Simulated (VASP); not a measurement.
# Ti (P6/mmm) in VASP: further runs

Aim: see how the results for Ti move with the level of theory and the settings. Levels: LDA, BLYP, PBEsol. Tasks: single point.

Program: VASP 6.6.1. These are calculated values, not measurements. Logs are shortened: lines on timing, memory, paths and dates and some standing lists are left out, and cuts for length are marked.

**1. The cell of the first run**

It takes space group P6/mmm (No. 191, hexagonal). Conventional cell: a = 4.600 Å, b = 4.600 Å, c = 2.820 Å, α = 90.00°, β = 90.00°, γ = 120.00°. Within 3.7 Å of Ti (site symmetry 6/mmm) lie 14 Ti at 2.82 to 3.01 Å. Within 3.5 Å of Ti (site symmetry -6m2) lie 11 Ti at 2.66 to 3.01 Å.

This isn't the form of Ti at room conditions, which is hcp.

**2. Single point, LDA**

Input file INCAR:

```
SYSTEM = Ti
PREC     = Accurate       ! precision mode
ENCUT    = 520            ! plane-wave cutoff, eV
EDIFF    = 1E-7           ! SCF threshold, eV
ISMEAR   = -1             ! smearing method
SIGMA    = 0.15           ! smearing width, eV
LREAL    = .FALSE.        ! projectors in reciprocal space
LASPH    = .TRUE.         ! aspherical terms in the spheres
NELM     = 100            ! most SCF steps
ALGO     = Normal         ! electronic algorithm
ISIF     = 2              ! what is computed and relaxed
LWAVE    = .FALSE.        ! write WAVECAR
LCHARG   = .TRUE.         ! write CHGCAR
LELF     = .TRUE.         ! ELF
LVHAR    = .TRUE.       
ISYM     = 0            
NBANDS   = 25             ! bands
```

Input file KPOINTS:

```
Automatic mesh
0
Gamma
  6 6 8
  0.5 0.5 0.5
```

Input file POSCAR:

```
Ti
1.0
    4.6000000000      0.0000000000      0.0000000000
   -2.3000000000      3.9837168574      0.0000000000
    0.0000000000      0.0000000000      2.8200000000
Ti
3
Direct
    0.0000000000      0.0000000000      0.0000000000
    0.3333330000      0.6666670000      0.5000000000
    0.6666670000      0.3333330000      0.5000000000
```

Potentials or basis: VASP PAW LDA potentials, release 64 (Ti_sv).

Run with:

```sh
$ cat potpaw_LDA.64/Ti_sv/POTCAR > POTCAR
$ mpirun -np 1 vasp_std > vasp.out
```

OUTCAR:

```text
SYSTEM = Ti
   PREC = Accurate
   ENCUT = 520
   EDIFF = 1E-7
   ISMEAR = -1
   LREAL = .FALSE.
   LASPH = .TRUE.
   NELM = 100
   ISIF = 2
   ISYM = 0

 ion  position               nearest neighbor table
   1  0.000  0.000  0.000-
   2  0.333  0.667  0.500-   3 2.66   3 2.66   3 2.66
   3  0.667  0.333  0.500-   2 2.66   2 2.66   2 2.66

IMPORTANT INFORMATION: All symmetrisations will be switched off!
NOSYMM: (Re-)initialisation of all symmetry stuff for point group C_1.

----------------------------------------------------------------------------------------

                                     Primitive cell

  volume of cell :      51.6768

  direct lattice vectors                    reciprocal lattice vectors
     4.600000000  0.000000000  0.000000000     0.217391304  0.125510928  0.000000000
    -2.300000000  3.983716857  0.000000000     0.000000000  0.251021856  0.000000000
     0.000000000  0.000000000  2.820000000     0.000000000  0.000000000  0.354609929

  length of vectors
     4.600000000  4.600000000  2.820000000     0.251021856  0.251021856  0.354609929

  position of ions in fractional coordinates (direct lattice)
     0.000000000  0.000000000  0.000000000
     0.333333000  0.666667000  0.500000000
     0.666667000  0.333333000  0.500000000

  ion indices of the primitive-cell ions
   primitive index   ion index
                 1           1
                 2           2
                 3           3

----------------------------------------------------------------------------------------

 KPOINTS: Automatic mesh

Automatic generation of k-mesh.
 Grid dimensions read from file:
 generate k-points for:    6    6    8

 Generating k-lattice:

  Cartesian coordinates                     Fractional coordinates (reciprocal lattice)
     0.036231884  0.020918488  0.000000000     0.166666667  0.000000000  0.000000000
     0.000000000  0.041836976  0.000000000     0.000000000  0.166666667  0.000000000
     0.000000000  0.000000000  0.044326241     0.000000000  0.000000000  0.125000000

  Length of vectors
     0.041836976  0.041836976  0.044326241

  Shift w.r.t. Gamma in fractional coordinates (k-lattice)
     0.500000000  0.500000000  0.500000000

 Subroutine IBZKPT returns following result:
 ===========================================

 Found    432 irreducible k-points:

 Following reciprocal coordinates:
            Coordinates               Weight
  0.083333  0.083333  0.062500      2.000000
 -0.083333  0.166667  0.062500      2.000000
 -0.166667  0.083333  0.062500      2.000000
 -0.083333 -0.083333  0.062500      2.000000
  0.083333 -0.166667  0.062500      2.000000
  0.166667 -0.083333  0.062500      2.000000
[... 16 lines left out ...]
  0.083333  0.500000  0.062500      2.000000
  0.500000 -0.416667  0.062500      2.000000
 [... further k-points ...]
   k-points           NKPTS =    432   k-points in BZ     NKDIM =    432   number of bands    NBANDS=     25
   number of dos      NEDOS =    301   number of ions     NIONS =      3
   total plane-waves  NPLWV =  31104
   dimension x,y,z NGX =    36 NGY =   36 NGZ =   24
   dimension x,y,z NGXF=    72 NGYF=   72 NGZF=   48
   ions per type =               3
   NGX,Y,Z   is equivalent  to a cutoff of  13.01, 13.01, 14.15 a.u.
   NGXF,Y,Z  is equivalent  to a cutoff of  26.02, 26.02, 28.30 a.u.
 SYSTEM =  Ti
   PREC   = accura    normal or accurate (medium, high low for compatibility)
   ISTART =      0    job   : 0-new  1-cont  2-samecut
   ICHARG =      2    charge: 1-file 2-atom 10-const
   ISPIN  =      1    spin polarized calculation?
   LNONCOLLINEAR =      F non collinear calculations
   LSORBIT =      F    spin-orbit coupling
   LASPH  =      T    aspherical Exc in radial PAW
   ENCUT  =  520.0 eV  38.22 Ry    6.18 a.u.   8.55  8.55  5.24*2*pi/ulx,y,z
   NELM   =    100;   NELMIN=  2; NELMDL= -5     # of ELM steps
   EDIFF  = 0.1E-06   stopping-criterion for ELM
   LREAL  =      F    real-space projection
   EDIFFG = 0.1E-05   stopping-criterion for IOM
   NSW    =      0    number of steps for IOM
   IBRION =     -1    ionic relax: 0-MD 1-quasi-New 2-CG
   NFREE  =      0    steps in history (QN), initial steepest desc. (CG)
   ISIF   =      2    stress and relaxation
   ISYM   =      0    0-nonsym 1-usesym 2-fastsym
   POTIM  = 0.5000    time-step for ionic-motion
   TEBEG  =    0.0;   TEEND  =   0.0 temperature during run
   PSTRESS=    0.0 pullay stress
   NELECT =      36.0000    total number of electrons
   NUPDOWN=      -1.0000    fix difference up-down
   EMIN   =  10.00;   EMAX   =-10.00  energy-range for DOS
   EFERMI =   0.00;   METHOD = LEGACY
   ISMEAR =    -1;   SIGMA  =   0.15  broadening in eV -4-tet -1-fermi 0-gaus
   EFERMI_NEDOS =   21; number of points for ismear=-14 and -15
   IALGO  =     38    algorithm
   IMIX   =      4    mixing-type and parameters
     AMIX     =   0.40;   BMIX     =  1.00
     AMIX_MAG =   1.60;   BMIX_MAG =  1.00
  volume/ion in A,a.u.               =      17.23       116.24
  Fermi-wavevector in a.u.,A,eV,Ry     =   1.451255  2.742475 28.655807  2.106142
  Thomas-Fermi vector in A             =   2.568774
   LORBIT       =      0    0 simple, 1 ext, 2 COOP (PROOUT), +10 PAW based schemes
   GGA     = CA    functional components
   LHFCALC =     F    Hartree Fock is set to
   AEXX    =    0.0000 exact exchange contribution
   IVDW    =     0    specifies the selected vdW correction
   LEPSILON=     F    determine dielectric tensor
   LRPA    =     F    only Hartree local field effects (RPA)
 non-spin polarized calculation
  energy-cutoff  :      520.00
  volume of cell :       51.68
 maximum number of plane-waves:      1413
 NGX is ok and might be reduce to    36

 number of electron      35.9999981 magnetization

 Free energy of the ion-electron system (eV)
  ---------------------------------------------------
  ext. energy  EPLUGINS =         0.00000000
  ---------------------------------------------------
  free energy    TOTEN  =       -25.71692428 eV

  energy without entropy =      -25.43937644  energy(sigma->0) =      -25.57815036

 E-fermi :   8.0258     XC(G=0): -11.8217

 val. band max:        8.0149678590   @ k =   0.4167   0.4167   0.3125
 cond. band min:       8.0751086241   @ k =  -0.3333  -0.0833  -0.0625
 fundamental gap:      0.0601407651
 Fermi energy:         8.0258136654

 k-point     1 :       0.0833    0.0833    0.0625
  band No.  band energies     occupation
      1     -48.0718      2.00000
      2     -47.8583      2.00000
      3     -47.7115      2.00000
      4     -24.8304      2.00000
      5     -24.8274      2.00000
      6     -24.6426      2.00000
[... 17 lines left out ...]
     24       9.6131      0.00005
     25      10.4293      0.00000

 k-point     2 :      -0.0833    0.1667    0.0625
  band No.  band energies     occupation
      1     -48.0718      2.00000
      2     -47.8583      2.00000
      3     -47.7115      2.00000
      4     -24.8304      2.00000
      5     -24.8273      2.00000
      6     -24.6426      2.00000
[... 17 lines left out ...]
     24       9.6131      0.00005
     25      10.4244      0.00000

 k-point     3 :      -0.1667    0.0833    0.0625
  band No.  band energies     occupation
      1     -48.0718      2.00000
      2     -47.8583      2.00000
      3     -47.7115      2.00000
      4     -24.8304      2.00000
      5     -24.8273      2.00000
      6     -24.6426      2.00000
[... 17 lines left out ...]
     24       9.6131      0.00005
     25      10.4306      0.00000

 k-point     4 :      -0.0833   -0.0833    0.0625
  band No.  band energies     occupation
      1     -48.0718      2.00000
      2     -47.8583      2.00000
      3     -47.7115      2.00000
      4     -24.8304      2.00000
      5     -24.8274      2.00000
      6     -24.6426      2.00000
[... 17 lines left out ...]
     24       9.6131      0.00005
     25      10.4249      0.00000

 k-point     5 :       0.0833   -0.1667    0.0625
  band No.  band energies     occupation
      1     -48.0718      2.00000
      2     -47.8583      2.00000
      3     -47.7115      2.00000
      4     -24.8304      2.00000
      5     -24.8273      2.00000
      6     -24.6426      2.00000
[... 17 lines left out ...]
     24       9.6131      0.00005
     25      10.4258      0.00000

 k-point     6 :       0.1667   -0.0833    0.0625
  band No.  band energies     occupation
      1     -48.0718      2.00000
      2     -47.8583      2.00000
      3     -47.7115      2.00000
      4     -24.8304      2.00000
      5     -24.8273      2.00000
      6     -24.6426      2.00000
[... 17 lines left out ...]
     24       9.6131      0.00005
     25      10.4244      0.00000
[... 393 lines left out ...]
 k-point    21 :       0.5000    0.4167    0.0625
  band No.  band energies     occupation
      1     -48.0585      2.00000
      2     -47.8222      2.00000
      3     -47.7622      2.00000
      4     -24.9403      2.00000
      5     -24.7568      2.00000
      6     -24.6194      2.00000
[... 17 lines left out ...]
     24      10.1571      0.00000
     25      10.6328      0.00000

 k-point    22 :      -0.4167   -0.0833    0.0625
  band No.  band energies     occupation
      1     -48.0585      2.00000
      2     -47.8222      2.00000
      3     -47.7622      2.00000
      4     -24.9402      2.00000
      5     -24.7568      2.00000
      6     -24.6194      2.00000
[... 17 lines left out ...]
     24      10.1571      0.00000
     25      10.6328      0.00000

 k-point    23 :       0.0833    0.5000    0.0625
  band No.  band energies     occupation
      1     -48.0585      2.00000
      2     -47.8222      2.00000
      3     -47.7622      2.00000
      4     -24.9402      2.00000
      5     -24.7568      2.00000
      6     -24.6194      2.00000
[... 17 lines left out ...]
     24      10.1571      0.00000
     25      10.6328      0.00000

 k-point    24 :       0.5000   -0.4167    0.0625
  band No.  band energies     occupation
      1     -48.0585      2.00000
      2     -47.8222      2.00000
      3     -47.7622      2.00000
      4     -24.9403      2.00000
      5     -24.7568      2.00000
      6     -24.6194      2.00000
[... 17 lines left out ...]
     24      10.1571      0.00000
     25      10.6328      0.00000

 [... further k-points ...]

------------------------ aborting loop because EDIFF is reached ----------------------------------------

  FORCE on cell =-STRESS in cart. coord.  units (eV):
  Direction    XX          YY          ZZ          XY          YZ          ZX
  --------------------------------------------------------------------------------------
  -------------------------------------------------------------------------------------
  Total       -2.9645452     -2.9645511     -2.5680216     -0.0000048      0.0000020     -0.0000019
  in kB      -91.9122208    -91.9124028    -79.6184736     -0.0001479      0.0000632     -0.0000575
  external PRESSURE =     -87.8143657 kB  Pullay stress =       0.0000000 kB

 VOLUME and BASIS-vectors are now :
 -----------------------------------------------------------------------------
  energy-cutoff  :      520.00
  volume of cell :       51.68
      direct lattice vectors                 reciprocal lattice vectors
     4.600000000  0.000000000  0.000000000     0.217391304  0.125510928  0.000000000
    -2.300000000  3.983716857  0.000000000     0.000000000  0.251021856  0.000000000
     0.000000000  0.000000000  2.820000000     0.000000000  0.000000000  0.354609929

 POSITION                                       TOTAL-FORCE (eV/Angst)
 -----------------------------------------------------------------------------------
      0.00000      0.00000      0.00000         0.000001      0.000000     -0.000000
     -0.00000      2.65581      1.41000         0.000011     -0.000007      0.000000
      2.30000      1.32790      1.41000        -0.000012      0.000007      0.000000
 -----------------------------------------------------------------------------------
    total drift:                               -0.000001     -0.000002      0.000001

  FREE ENERGIE OF THE ION-ELECTRON SYSTEM (eV)
  ---------------------------------------------------
  free  energy   TOTEN  =       -25.7169242817 eV

  energy  without entropy=      -25.4393764364  energy(sigma->0) =      -25.57815036
```

Run time: 20 min. Hardware: 1 thread of Oxide Virtual Turin-like, shared host; peak memory 0.45 GiB.

Results:

- Free energy: -25.7169 eV
- Pressure: -8.8 GPa
- Band gap on the k mesh: zero (bands 18 and 19 overlap by 0.21 eV)

Caveat: the cell stands under tension.

(Part 1 of 2 ends here.)

The gap in the log of VASP goes by the Fermi energy; the results here count the filled bands.